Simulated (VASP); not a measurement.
Ca, 8 atoms in the cell. The cell holds a slab with vacuum, 8 atoms: a = 3.943 Å, b = 7.602 Å, c = 29.506 Å, α = 90.00°, β = 90.00°, γ = 105.03°. 

```yaml
Program: VASP 6.6.1
Task: relaxation of the atoms
Functional: PBE
Potentials_or_basis: VASP PAW PBE potentials, release 64 (Ca_sv)
Cutoff: 520 eV
k_mesh: 7 × 4 × 1
Occupations: gaussian, width 0.1 eV
Spin: no spin polarisation
Dipole_correction: yes
Atoms_held_fixed_from_0: "[0, 1, 2, 3]"
Further_INCAR_settings: ALGO = Normal; EDIFF = 1e-07; ISYM = 0; IBRION = 2; EDIFFG = -0.04; NSW = 60
```

Potentials or basis: VASP PAW PBE potentials, release 64 (Ca_sv).

The run is started by

```console
$ cat potpaw_PBE.64/Ca_sv/POTCAR > POTCAR
$ mpirun -np 4 vasp_std > vasp.out
```

Hardware: 4 MPI ranks on AMD EPYC 9R45 96-Core Processor (Zen 5), on a shared host.

Problem. Estimate the wall time of this run.

Solution. It took 19 min on 4 MPI ranks on AMD EPYC 9R45 96-Core Processor (Zen 5) (shared host), peak memory 1.2 GiB a rank. Counts: scf iterations 142, k points 15, ion steps 9.
